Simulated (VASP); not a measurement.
# Al2Cu (Fm-3m) in VASP: elastic constants with PBE

Aim: the elastic constants of Al2Cu with PBE.

All numbers are computed with VASP 6.6.1; they aren't measurements. Logs are shortened: lines on timing, memory, paths and dates and some standing lists are left out, and cuts for length are marked.

## Step 1: The cell of the first run

It takes space group Fm-3m (No. 225, cubic). The conventional cell has a = 5.695 Å, b = 5.695 Å, c = 5.695 Å, α = 90.00°, β = 90.00°, γ = 90.00°. Al (site symmetry -43m) has 4 Cu at 2.47 Å and 6 Al at 2.85 Å within 3.3 Å. Cu (site symmetry m-3m) has 8 Al at 2.47 Å within 3.3 Å.

## Step 2: Elastic constants, PBE

Input file INCAR:

```
PREC = Accurate
ENCUT = 600
EDIFF = 1E-8
ISMEAR = -1
SIGMA = 0.15
LREAL = F
LASPH = T
NELM = 80
ALGO = Normal
ISIF = 3
LWAVE = F
LCHARG = F
GGA = PE
IBRION = 6
NFREE = 2
POTIM = 0.015
NSW = 1
```

Input file KPOINTS:

```
regular mesh
0
Gamma
  14 14 14
```

Input file POSCAR:

```
Al2Cu
1.0
   -2.0135378402      2.0135378402      2.8475725219
    2.0135378402     -2.0135378402      2.8475725219
    2.0135378402      2.0135378402     -2.8475725219
Al Cu
2 1
Direct
    0.7500000000      0.2500000000      0.5000000000
    0.2500000000      0.7500000000      0.5000000000
    0.5000000000      0.5000000000      0.0000000000
```

Potentials or basis: VASP PAW PBE potentials, release 64 (Al, Cu).

The run is started by

```sh
cat potpaw_PBE.64/Al/POTCAR potpaw_PBE.64/Cu/POTCAR > POTCAR
mpirun -np 1 vasp_std > vasp.out
```

OUTCAR:

```text
PREC = Accurate
   ENCUT = 600
   EDIFF = 1E-8
   ISMEAR = -1
   LREAL = F
   LASPH = T
   NELM = 80
   ISIF = 3
   GGA = PE
   IBRION = 6
   NFREE = 2
   POTIM = 0.015
   NSW = 1

 ion  position               nearest neighbor table
   1  0.750  0.250  0.500-   3 2.47   3 2.47   3 2.47   3 2.47   2 2.85   2 2.85   2 2.85   2 2.85
                             2 2.85   2 2.85
   2  0.250  0.750  0.500-   3 2.47   3 2.47   3 2.47   3 2.47   1 2.85   1 2.85   1 2.85   1 2.85
                             1 2.85   1 2.85
   3  0.500  0.500  0.000-   1 2.47   2 2.47   1 2.47   2 2.47   2 2.47   1 2.47   2 2.47   1 2.47

  LATTYP: Found a face centered cubic cell.
 ALAT       =     5.6951450439

  Lattice vectors:

 A1 = (   2.0135378402,  -2.0135378402,  -2.8475725219)
 A2 = (   2.0135378402,   2.0135378402,  -2.8475725219)
 A3 = (   4.0270756804,   0.0000000000,   0.0000000000)

Analysis of symmetry for initial positions (statically):
=====================================================================
 Subroutine PRICEL returns:
 Original cell was already a primitive cell.

 Routine SETGRP: Setting up the symmetry group for a
 face centered cubic supercell.

 Subroutine GETGRP returns: Found 48 space group operations
 (whereof 48 operations were pure point group operations)
 out of a pool of 48 trial point group operations.

The static configuration has the point symmetry O_h .

Analysis of symmetry for dynamics (positions and initial velocities):
=====================================================================
 Subroutine PRICEL returns:
 Original cell was already a primitive cell.

 Routine SETGRP: Setting up the symmetry group for a
 face centered cubic supercell.

 Subroutine GETGRP returns: Found 48 space group operations
 (whereof 48 operations were pure point group operations)
 out of a pool of 48 trial point group operations.

The dynamic configuration has the point symmetry O_h .

 Subroutine INISYM returns: Found 48 space group operations
 (whereof 48 operations are pure point group operations),
 and found     1 'primitive' translations

----------------------------------------------------------------------------------------

                                     Primitive cell

  volume of cell :      46.1800

  direct lattice vectors                    reciprocal lattice vectors
    -2.013537840  2.013537840  2.847572522     0.000000000  0.248319148  0.175588153
     2.013537840 -2.013537840  2.847572522     0.248319148  0.000000000  0.175588153
     2.013537840  2.013537840 -2.847572522     0.248319148  0.248319148  0.000000000

  length of vectors
     4.027075680  4.027075680  4.027075680     0.304127602  0.304127602  0.351176306

  position of ions in fractional coordinates (direct lattice)
     0.750000000  0.250000000  0.500000000
     0.250000000  0.750000000  0.500000000
     0.500000000  0.500000000  0.000000000

  ion indices of the primitive-cell ions
   primitive index   ion index
                 1           1
                 2           2
                 3           3

----------------------------------------------------------------------------------------

[... 118 lines left out ...]

------------------------ aborting loop because EDIFF is reached ----------------------------------------

  FORCE on cell =-STRESS in cart. coord.  units (eV):
  Direction    XX          YY          ZZ          XY          YZ          ZX
  --------------------------------------------------------------------------------------
  -------------------------------------------------------------------------------------
  Total        1.4907861      1.4907861      1.4907861      0.0000000      0.0000000      0.0000000
  in kB       51.7215512     51.7215512     51.7215512      0.0000000      0.0000000      0.0000000
  external PRESSURE =      51.7215512 kB  Pullay stress =       0.0000000 kB
[... 92 lines left out ...]
  FREE ENERGIE OF THE ION-ELECTRON SYSTEM (eV)
  ---------------------------------------------------
  free  energy   TOTEN  =       -11.7141686287 eV

  energy  without entropy=      -11.6534071142  energy(sigma->0) =      -11.68378787

[... ionic steps 4 to 14 ...]

--------------------------------------- Ionic step       15  -------------------------------------------

 number of electron      17.0000013 magnetization

------------------------ aborting loop because EDIFF is reached ----------------------------------------
[... 69 lines left out ...]
--------------------------------------- Ionic step       17  -------------------------------------------

 number of electron      17.0000006 magnetization

 Free energy of the ion-electron system (eV)
  ---------------------------------------------------
  ext. energy  EPLUGINS =         0.00000000
  ---------------------------------------------------
  free energy    TOTEN  =       -11.74312317 eV

  energy without entropy =      -11.68164668  energy(sigma->0) =      -11.71238493

 E-fermi :   7.3716     XC(G=0): -10.5964

 val. band max:        7.3500652324   @ k =   0.4286   0.0714   0.0000
 cond. band min:       7.4029058074   @ k =  -0.0000  -0.1429   0.0000
 fundamental gap:      0.0528405751
 Fermi energy:         7.3716186977

 k-point     1 :       0.0000    0.0000    0.0000
  band No.  band energies     occupation
      1      -3.0447      2.00000
      2       2.6809      2.00000
      3       2.6811      2.00000
      4       2.6811      2.00000
      5       3.2528      2.00000
      6       3.2529      2.00000
      7      10.2836      0.00000
      8      10.2839      0.00000
      9      10.2980      0.00000
     10      10.3593      0.00000
     11      10.3731      0.00000
     12      10.3735      0.00000
[... 331 lines left out ...]
 k-point    24 :       0.2857    0.1429   -0.0000
  band No.  band energies     occupation
      1      -1.3198      2.00000
      2       2.0643      2.00000
      3       2.7587      2.00000
      4       2.8829      2.00000
      5       3.1936      2.00000
      6       3.3211      2.00000
      7       4.2479      2.00000
      8       6.1961      1.99921
      9       8.3241      0.00349
     10      10.4155      0.00000
     11      11.0330      0.00000
     12      12.3528      0.00000

 [... further k-points ...]
[... 5 lines left out ...]
  --------------------------------------------------------------------------------------
  -------------------------------------------------------------------------------------
  Total        1.4949501      1.4895293      1.4935496      0.0000000      0.0000000      0.0000000
  in kB       51.8660169     51.6779459     51.8174273      0.0000000      0.0000000      0.0000000
  external PRESSURE =      51.7871300 kB  Pullay stress =       0.0000000 kB
[... 18 lines left out ...]
  FREE ENERGIE OF THE ION-ELECTRON SYSTEM (eV)
  ---------------------------------------------------
  free  energy   TOTEN  =       -11.7431231694 eV

  energy  without entropy=      -11.6816466828  energy(sigma->0) =      -11.71238493

 INTERNAL STRAIN TENSORS FROM STRAINED CELLS
 ============================================

 INTERNAL STRAIN TENSOR FOR ION    1 for displacements in x,y,z  (eV/Angst):
          X           Y           Z          XY          YZ          ZX
  --------------------------------------------------------------------------------
  x     0.00000    -0.00000    -0.00000     0.00000     0.00000    -5.76473
  y     0.00000     0.00000     0.00000    -0.00000     5.76547     0.00000
  z    -5.78450     5.78453     0.00000    -0.00003    -0.00001     0.00002

 INTERNAL STRAIN TENSORS FROM DISPLACED ATOMS
 ============================================

 INTERNAL STRAIN TENSOR FOR ION    1 for displacements in x,y,z  (eV/Angst):
          X           Y           Z          XY          YZ          ZX
  --------------------------------------------------------------------------------
  x     0.00000    -0.00000    -0.00000    -0.00000     0.00000    -5.77316
  y     0.00000    -0.00000    -0.00000     0.00000     5.77316     0.00000
  z    -5.77316     5.77316     0.00000     0.00000    -0.00000     0.00000

 INTERNAL STRAIN TENSOR FOR ION    3 for displacements in x,y,z  (eV/Angst):
          X           Y           Z          XY          YZ          ZX
  --------------------------------------------------------------------------------
  x     0.00000     0.00000     0.00000     0.00000     0.00000     0.00000
  y     0.00000     0.00000     0.00000     0.00000     0.00000     0.00000
  z     0.00000     0.00000     0.00000     0.00000     0.00000     0.00000

 Eigenvectors and eigenvalues of the dynamical matrix
 ----------------------------------------------------

   1 f  =    8.943488 THz    56.193592 2PiTHz  298.322647 cm-1    36.987278 meV
             X         Y         Z           dx          dy          dz
     -0.000000  2.013538  1.423786     0.520361   -0.478774   -0.000000
      2.013538 -0.000000  1.423786    -0.520361    0.478774    0.000000
      0.000000  0.000000  2.847573    -0.000000    0.000000    0.000000
[... 43 lines left out ...]
   9 f/i=    0.010381 THz     0.065227 2PiTHz    0.346278 cm-1     0.042933 meV
             X         Y         Z           dx          dy          dz
     -0.000000  2.013538  1.423786     0.293703   -0.368302    0.091234
      2.013538 -0.000000  1.423786     0.293703   -0.368302    0.091234
      0.000000  0.000000  2.847573     0.449610   -0.563810    0.139665

--------------------------------------------------------------------------------------------------------

 ELASTIC MODULI CONTR FROM IONIC RELAXATION (kBar)
 Direction    XX          YY          ZZ          XY          YZ          ZX
 --------------------------------------------------------------------------------
 XX        -261.9049    261.9049      0.0000     -0.0000     -0.0000     -0.0000
 YY         261.9049   -261.9049     -0.0000      0.0000      0.0000      0.0000
 ZZ           0.0000     -0.0000     -0.0000     -0.0000      0.0000     -0.0000
 XY          -0.0000      0.0000     -0.0000     -0.0000     -0.0000     -0.0000
 YZ          -0.0000      0.0000      0.0000     -0.0000   -261.9049     -0.0000
 ZX          -0.0000      0.0000     -0.0000     -0.0000     -0.0000   -261.9049
 --------------------------------------------------------------------------------

 TOTAL ELASTIC MODULI (kBar)
 Direction    XX          YY          ZZ          XY          YZ          ZX
 --------------------------------------------------------------------------------
 XX        1956.6636    622.9550    780.8201      0.0000     -0.0000     -0.0000
 YY         622.9550   1956.6636    780.8201      0.0000      0.0000      0.0000
 ZZ         780.8201    780.8201   1798.7984     -0.0000      0.0000     -0.0000
 XY          -0.0000      0.0000     -0.0000    508.9891     -0.0000     -0.0000
 YZ          -0.0000      0.0000      0.0000     -0.0000    666.8543     -0.0000
 ZX          -0.0000      0.0000     -0.0000     -0.0000     -0.0000    666.8543
 --------------------------------------------------------------------------------
```

It took 79 min on 1 thread of Oxide Virtual Turin-like, shared host; peak memory 0.9 GiB.

Results:

| Item | Value |
| --- | --- |
| Voigt bulk modulus | 117 GPa |
| Highest phonon frequency at Γ | 298 cm⁻¹ |

Phonon frequencies in cm⁻¹ (negative: imaginary):
```
              q point                    frequencies
(0.000, 0.000, 0.000)  0 0 0 278 278 278 298 298 298
```

Elastic tensor in Voigt notation (GPa, in the Cartesian axes of the cell as first typed):
```
201  67  83   0   0   0
 67 201  83   0   0   0
 83  83 185   0   0   0
  0   0   0  67   0   0
  0   0   0   0  67   0
  0   0   0   0   0  51
```

Clamped-ion elastic tensor (GPa):
```
227  41  83   0   0   0
 41 227  83   0   0   0
 83  83 185   0   0   0
  0   0   0  93   0   0
  0   0   0   0  93   0
  0   0   0   0   0  51
```

On the elastic constants: the cell is under a pressure of 5.2 GPa, the mean of the first three numbers on the first "in kB" line of OUTCAR. By the convention of its IBRION = 6 tables, VASP leaves the pressure out of the nine constants of the upper-left block (C11, C12, …, C33). The slopes of stress against strain, which give the moduli and decide stability, include it. So 5.2 GPa was added to those nine, and the others, such as C44, are unchanged. That makes C11 201 GPa in place of 196, and the Voigt bulk modulus 117 GPa in place of 112. The table in the OUTCAR excerpt is as VASP printed it.

Caveat: the cell is under stress, which shifts elastic constants.
